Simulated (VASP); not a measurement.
# Ga7PdN8 (P3m1) in VASP: single point with PBEsol+U

Aim: the single point of Ga7PdN8 with PBEsol+U.

Everything below comes from runs of VASP 6.6.1. Logs are shortened: lines on timing, memory, paths and dates and some standing lists are left out, and cuts for length are marked.

## (1) The cell of the first run

It takes space group P3m1 (No. 156, trigonal). Conventional cell: a = 6.380 Å, b = 6.380 Å, c = 5.189 Å, α = 90.00°, β = 90.00°, γ = 120.00°. Within 2.8 Å of Pd (site symmetry 3m) lie 4 N at 2.08 to 2.11 Å. Within 2.5 Å of Ga (site symmetry m) lie 4 N at 1.92 to 1.94 Å. Within 2.6 Å of Ga (site symmetry m) lie 4 N at 1.93 to 1.94 Å. Within 2.6 Å of Ga (site symmetry 3m) lie 4 N at 1.94 to 1.95 Å. Within 2.6 Å of N (site symmetry 3m) lie 3 Ga at 1.93 Å and 1 Pd at 2.11 Å. N (site symmetry m) has 4 Ga at 1.93 to 1.94 Å within 2.6 Å. N (site symmetry m) has 3 Ga at 1.92 to 1.93 Å and 1 Pd at 2.08 Å within 2.5 Å. N (site symmetry 3m) has 4 Ga at 1.94 to 1.95 Å within 2.6 Å.

## (2) Single point, PBEsol+U, collinear spin

INCAR

```
SYSTEM = Ga7PdN8
PREC     = Accurate       ! precision mode
ENCUT    = 520            ! plane-wave cutoff, eV
EDIFF    = 1E-7           ! SCF threshold, eV
ISMEAR   = 0              ! smearing method
SIGMA    = 0.05           ! smearing width, eV
LREAL    = Auto         
LASPH    = .True.         ! aspherical terms in the spheres
NELM     = 150            ! most SCF steps
ALGO     = Normal         ! electronic algorithm
ISIF     = 2              ! what is computed and relaxed
LWAVE    = .False.        ! write WAVECAR
LCHARG   = .False.        ! write CHGCAR
ISPIN    = 2              ! spin polarisation
MAGMOM   = 1.14 0.01 0.01 0.01 0.01 0.01 0.01 0 0.27 0.01 0.01 0.01 0.33 0.33 0.33 0.01 ! initial moments
LORBIT   = 11             ! projections on sites
NUPDOWN  = 3.0            ! fixed moment
LMAXMIX  = 4              ! l up to which the mixer works
LDAU     = .True.         ! DFT+U
LDAUTYPE = 2            
LDAUL    = 2 -1 -1        ! shell
LDAUU    = 2 0 0          ! U, eV
LDAUJ    = 0 0 0        
LDAUPRINT= 1            
GGA      = PS             ! functional
NBANDS   = 88             ! bands
```

KPOINTS

```
regular mesh
0
Gamma
  3 3 3
  0 0 0
```

POSCAR

```
Ga7PdN8
1.0
    6.3800000000      0.0000000000      0.0000000000
   -3.1900000000      5.5252421000      0.0000000000
    0.0000000000      0.0000000000      5.1890000000
Pd Ga N
1 7 8
Direct
    0.3333333333      0.1666666667      0.9970661367
    0.3367868153      0.6683934076      0.0013916944
    0.8316065924      0.1632131847      0.0013916944
    0.8316065924      0.6683934076      0.0013916944
    0.1645381660      0.3354618340      0.4974567470
    0.1645381660      0.8290763319      0.4974567470
    0.6709236681      0.3354618340      0.4974567470
    0.6666666667      0.8333333333      0.4986304684
    0.3333333333      0.1666666667      0.4037776122
    0.3349280613      0.6674640307      0.3738691721
    0.8325359693      0.1650719387      0.3738691721
    0.8325359693      0.6674640307      0.3738691721
    0.1551430545      0.3448569455      0.8695298536
    0.1551430545      0.8102861089      0.8695298536
    0.6897138911      0.3448569455      0.8695298536
    0.6666666667      0.8333333333      0.8737833818
```

Potentials or basis: VASP PAW PBE potentials, release 64 (Pd, Ga_d, N).

Command:

```
cat potpaw_PBE.64/Pd/POTCAR potpaw_PBE.64/Ga_d/POTCAR potpaw_PBE.64/N/POTCAR > POTCAR
mpirun -np 1 vasp_std > vasp.out
```

OUTCAR:

```text
SYSTEM = Ga7PdN8
   PREC = Accurate
   ENCUT = 520
   EDIFF = 1E-7
   ISMEAR = 0
   LREAL = Auto
   LASPH = .True.
   NELM = 150
   ISIF = 2
   ISPIN = 2
   LORBIT = 11
   NUPDOWN = 3.0
   GGA = PS

 ion  position               nearest neighbor table
   1  0.333  0.167  0.997-  13 2.08  15 2.08  14 2.08   9 2.11
   2  0.337  0.668  0.001-  14 1.92  13 1.92  10 1.93  16 1.94
   3  0.832  0.163  0.001-  15 1.92  13 1.92  11 1.93  16 1.94
   4  0.832  0.668  0.001-  14 1.92  15 1.92  12 1.93  16 1.94
   5  0.165  0.335  0.497-   9 1.93  13 1.93  11 1.94  10 1.94
   6  0.165  0.829  0.497-   9 1.93  14 1.93  10 1.94  12 1.94
[... 8 lines left out ...]
  15  0.690  0.345  0.870-   3 1.92   4 1.92   7 1.93   1 2.08
  16  0.667  0.833  0.874-   4 1.94   2 1.94   3 1.94   8 1.95

  LATTYP: Found a hexagonal cell.
 ALAT       =     6.3800000000
 C/A-ratio  =     0.8133228840

  Lattice vectors:

 A1 = (   6.3800000000,   0.0000000000,   0.0000000000)
 A2 = (  -3.1900000000,   5.5252421000,   0.0000000000)
 A3 = (   0.0000000000,   0.0000000000,   5.1890000000)

Analysis of symmetry for initial positions (statically):
=====================================================================
 Subroutine PRICEL returns:
 Original cell was already a primitive cell.

 Routine SETGRP: Setting up the symmetry group for a
 hexagonal supercell.

 Subroutine GETGRP returns: Found  6 space group operations
 (whereof  2 operations were pure point group operations)
 out of a pool of 24 trial point group operations.

The static configuration has the point symmetry C_1h.
 The point group associated with its full space group is C_3v.

Analysis of symmetry for dynamics (positions and initial velocities):
=====================================================================
 Subroutine PRICEL returns:
 Original cell was already a primitive cell.

 Routine SETGRP: Setting up the symmetry group for a
 hexagonal supercell.

 Subroutine GETGRP returns: Found  6 space group operations
 (whereof  2 operations were pure point group operations)
 out of a pool of 24 trial point group operations.

The dynamic configuration has the point symmetry C_1h.
 The point group associated with its full space group is C_3v.

Analysis of structural, dynamic, and magnetic symmetry:
=====================================================================
 Subroutine PRICEL returns:
 Original cell was already a primitive cell.

 Routine SETGRP: Setting up the symmetry group for a
 hexagonal supercell.

 Subroutine GETGRP returns: Found  6 space group operations
 (whereof  2 operations were pure point group operations)
 out of a pool of 24 trial point group operations.

The overall configuration has the point symmetry C_1h.
 The point group associated with its full space group is C_3v.

 Subroutine INISYM returns: Found  6 space group operations
 (whereof  2 operations are pure point group operations),
 and found     1 'primitive' translations

----------------------------------------------------------------------------------------

                                     Primitive cell

  volume of cell :     182.9177

  direct lattice vectors                    reciprocal lattice vectors
     6.380000000  0.000000000  0.000000000     0.156739812  0.090493772  0.000000000
    -3.190000000  5.525242100  0.000000000     0.000000000  0.180987544  0.000000000
     0.000000000  0.000000000  5.189000000     0.000000000  0.000000000  0.192715359

  length of vectors
     6.380000000  6.380000021  5.189000000     0.180987545  0.180987544  0.192715359

  position of ions in fractional coordinates (direct lattice)
     0.333333333  0.166666667  0.997066137
     0.336786815  0.668393408  0.001391694
     0.831606592  0.163213185  0.001391694
     0.831606592  0.668393408  0.001391694
     0.164538166  0.335461834  0.497456747
[... 115 lines left out ...]
   AEXX    =    0.0000 exact exchange contribution
   IVDW    =     0    specifies the selected vdW correction
   LEPSILON=     F    determine dielectric tensor
   LRPA    =     F    only Hartree local field effects (RPA)
 spin polarized calculation
 Gauss-broadening in eV      SIGMA  =   0.05
  energy-cutoff  :      520.00
  volume of cell :      182.92
 maximum number of plane-waves:      4969
 NGX is ok and might be reduce to    48

atom =   1  type =  1  l = 2

 onsite density matrix

spin component  1

  0.9752 -0.0000  0.0000 -0.0060 -0.0000
 -0.0000  0.9662 -0.0000 -0.0000 -0.0060
  0.0000 -0.0000  0.9899 -0.0000  0.0000
 -0.0060 -0.0000 -0.0000  0.9662  0.0000
 -0.0000 -0.0060  0.0000  0.0000  0.9752

spin component  2

  0.7065 -0.0000  0.0000  0.1635  0.0000
 -0.0000  0.8497  0.0000 -0.0000  0.1635
  0.0000  0.0000  0.5825  0.0000  0.0000
  0.1635 -0.0000  0.0000  0.8497 -0.0000
  0.0000  0.1635  0.0000 -0.0000  0.7065

 occupancies and eigenvectors

  o =  0.5825  v =  0.0000  0.0000  0.0000  0.0000  0.0000  0.0000 -0.0000 -1.0000  0.0000  0.0000      0.0000  0.0000  0.0000  0.0000  0.0000  0.0000  0.0000  0.0000  0.0000  0.0000
  o =  0.5996  v =  0.0000  0.0000  0.0000  0.0000  0.0000 -0.8370  0.0000  0.0000  0.5472  0.0000      0.0000  0.0000  0.0000  0.0000  0.0000  0.0000  0.0000  0.0000  0.0000  0.0000
  o =  0.5996  v =  0.0000  0.0000  0.0000  0.0000  0.0000  0.0000  0.5472 -0.0000  0.0000 -0.8370      0.0000  0.0000  0.0000  0.0000  0.0000  0.0000  0.0000  0.0000  0.0000  0.0000
  o =  0.9566  v =  0.0000  0.0000  0.0000  0.0000  0.0000  0.5472  0.0000  0.0000  0.8370  0.0000      0.0000  0.0000  0.0000  0.0000  0.0000  0.0000  0.0000  0.0000  0.0000  0.0000
  o =  0.9566  v =  0.0000  0.0000  0.0000  0.0000  0.0000  0.0000  0.8370  0.0000 -0.0000  0.5472      0.0000  0.0000  0.0000  0.0000  0.0000  0.0000  0.0000  0.0000  0.0000  0.0000
  o =  0.9632  v =  0.4473  0.0000 -0.0000  0.8944  0.0000  0.0000  0.0000  0.0000  0.0000  0.0000      0.0000  0.0000  0.0000  0.0000  0.0000  0.0000  0.0000  0.0000  0.0000  0.0000
  o =  0.9632  v =  0.0000 -0.8944  0.0000  0.0000 -0.4473  0.0000  0.0000  0.0000  0.0000  0.0000      0.0000  0.0000  0.0000  0.0000  0.0000  0.0000  0.0000  0.0000  0.0000  0.0000
  o =  0.9782  v = -0.8944  0.0000 -0.0000  0.4473  0.0000  0.0000  0.0000  0.0000  0.0000  0.0000      0.0000  0.0000  0.0000  0.0000  0.0000  0.0000  0.0000  0.0000  0.0000  0.0000
  o =  0.9782  v =  0.0000 -0.4473 -0.0000  0.0000  0.8944  0.0000  0.0000  0.0000  0.0000  0.0000      0.0000  0.0000  0.0000  0.0000  0.0000  0.0000  0.0000  0.0000  0.0000  0.0000
  o =  0.9899  v =  0.0000 -0.0000  1.0000  0.0000  0.0000  0.0000  0.0000  0.0000  0.0000  0.0000      0.0000  0.0000  0.0000  0.0000  0.0000  0.0000  0.0000  0.0000  0.0000  0.0000

 number of electron     140.9999992 magnetization       2.9999991

 Free energy of the ion-electron system (eV)
  ---------------------------------------------------
  ext. energy  EPLUGINS =         0.00000000
  ---------------------------------------------------
  free energy    TOTEN  =      -101.41393802 eV

  energy without entropy =     -101.41393802  energy(sigma->0) =     -101.41393802

 E-fermi :   5.4651     XC(G=0): -11.9856

 val. band max:        6.3674966553   @ k =   0.0000   0.0000   0.0000
 cond. band min:       6.3033392803   @ k =   0.3333  -0.0000   0.3333
 fundamental gap:     -0.0641573751
 Fermi energy:         6.6176249736

 spin component 1

 k-point     1 :       0.0000    0.0000    0.0000
  band No.  band energies     occupation
      1     -10.6207      1.00000
      2      -9.6832      1.00000
      3      -9.6832      1.00000
      4      -9.6741      1.00000
      5      -9.6230      1.00000
      6      -9.4648      1.00000
[... 584 lines left out ...]
     81      12.5674      0.00000
     82      12.7497      0.00000
 Fermi energy:         5.4651314183

 spin component 2

 k-point     1 :       0.0000    0.0000    0.0000
  band No.  band energies     occupation
      1     -10.4755      1.00000
      2      -9.6241      1.00000
      3      -9.6177      1.00000
      4      -9.6177      1.00000
      5      -9.4155      1.00000
      6      -9.2255      1.00000
[... 584 lines left out ...]
     81      12.6771      0.00000
     82      12.8405      0.00000
 [bands above 82 left out]

------------------------ aborting loop because EDIFF is reached ----------------------------------------

  FORCE on cell =-STRESS in cart. coord.  units (eV):
  Direction    XX          YY          ZZ          XY          YZ          ZX
  --------------------------------------------------------------------------------------
  -------------------------------------------------------------------------------------
  Total        3.6362122      3.6362123      4.5022662     -0.0000000      0.0000000     -0.0000000
  in kB       31.8496118     31.8496120     39.4353859     -0.0000000      0.0000000     -0.0000000
  external PRESSURE =      34.3782032 kB  Pullay stress =       0.0000000 kB

 VOLUME and BASIS-vectors are now :
 -----------------------------------------------------------------------------
  energy-cutoff  :      520.00
  volume of cell :      182.92
      direct lattice vectors                 reciprocal lattice vectors
     6.380000000  0.000000000  0.000000000     0.156739812  0.090493772  0.000000000
    -3.190000000  5.525242100  0.000000000     0.000000000  0.180987544  0.000000000
     0.000000000  0.000000000  5.189000000     0.000000000  0.000000000  0.192715359

 POSITION                                       TOTAL-FORCE (eV/Angst)
 -----------------------------------------------------------------------------------
      1.59500      0.92087      5.17378        -0.000000     -0.000000      0.147248
      0.01652      3.69304      0.00722        -0.044466     -0.025673     -0.040227
      4.78500      0.90179      0.00722        -0.000000      0.051345     -0.040227
      3.17348      3.69304      0.00722         0.044466     -0.025673     -0.040227
     -0.02037      1.85351      2.58130         0.049162     -0.028383      0.051836
     -1.59500      4.58085      2.58130        -0.000000      0.056767      0.051836
[... 8 lines left out ...]
      3.30028      1.90542      4.51199        -0.274271     -0.158350     -0.062675
      1.59500      4.60437      4.53406        -0.000000     -0.000000      0.070839
 -----------------------------------------------------------------------------------
    total drift:                               -0.000009      0.000003     -0.005039

  FREE ENERGIE OF THE ION-ELECTRON SYSTEM (eV)
  ---------------------------------------------------
  free  energy   TOTEN  =      -101.4139380190 eV

  energy  without entropy=     -101.4139380190  energy(sigma->0) =     -101.41393802

 total charge

# of ion       s       p       d       tot
------------------------------------------
    1        0.488   0.601   8.518   9.607
    2        0.795   0.938  10.199  11.933
    3        0.795   0.938  10.199  11.933
    4        0.795   0.938  10.199  11.933
    5        0.793   0.920  10.191  11.904
    6        0.793   0.920  10.191  11.904
[... 8 lines left out ...]
   15        1.229   2.473   0.000   3.702
   16        1.216   2.515   0.000   3.731
--------------------------------------------------
tot         15.823  27.033  79.874 122.730

 magnetization (x)

# of ion       s       p       d       tot
------------------------------------------
    1       -0.000   0.169   1.177   1.345
    2       -0.001   0.001   0.018   0.017
    3       -0.001   0.001   0.018   0.017
    4       -0.001   0.001   0.018   0.017
    5       -0.001   0.001   0.012   0.012
    6       -0.001   0.001   0.012   0.012
[... 8 lines left out ...]
   15        0.017   0.263   0.000   0.281
   16        0.000   0.008   0.000   0.008
--------------------------------------------------
tot          0.058   1.220   1.266   2.544
```

Wall time 8.3 min (1 thread of Intel Xeon Platinum 8375C at 2.90GHz (Ice Lake), shared host); peak memory 0.45 GiB.

What came out:

| Property | Result |
| --- | --- |
| Free energy | -101.4139 eV |
| Pressure | 3.4 GPa |
| Largest force | 0.323 eV/Å |
| Net moment | 3.00 μB per cell |
| Site moments | Pd +1.34; Ga +0.02, +0.01, +0.00 (each value once); N +0.23, +0.01, +0.28 (each value once) μB |
| Valence electrons inside the program's atomic spheres | Pd 9.61; Ga 11.93, 11.90, 11.88 (each value once); N 3.69, 3.73, 3.70 (each value once) |

Forces in eV/Å, atoms in the order of the input:
```
Pd   0.000  0.000  0.147
Ga  -0.044 -0.026 -0.040
Ga   0.000  0.051 -0.040
Ga   0.044 -0.026 -0.040
Ga   0.049 -0.028  0.052
Ga   0.000  0.057  0.052
Ga  -0.049 -0.028  0.052
Ga   0.000  0.000  0.007
N    0.000  0.000 -0.165
N    0.015  0.009  0.031
N    0.000 -0.018  0.031
N   -0.015  0.009  0.031
N    0.274 -0.158 -0.063
N    0.000  0.317 -0.063
N   -0.274 -0.158 -0.063
N    0.000  0.000  0.071
```

Stress tensor (GPa, compression positive):
```
3.18 0.00 0.00
0.00 3.18 0.00
0.00 0.00 3.94
```

Eigenvalues of the final occupation matrices:
```
    site  spin  trace               eigenvalues
site 1 d     1   4.87  0.96 0.96 0.98 0.98 0.99
site 1 d     2   3.69  0.58 0.60 0.60 0.96 0.96
```

Caveat: the k points lie up to 0.40 Å⁻¹ apart; the PAW data sets were made with another functional, which shifts forces and pressure a little; the total moment is fixed, so each spin has its own Fermi level and the state may be an excited one.
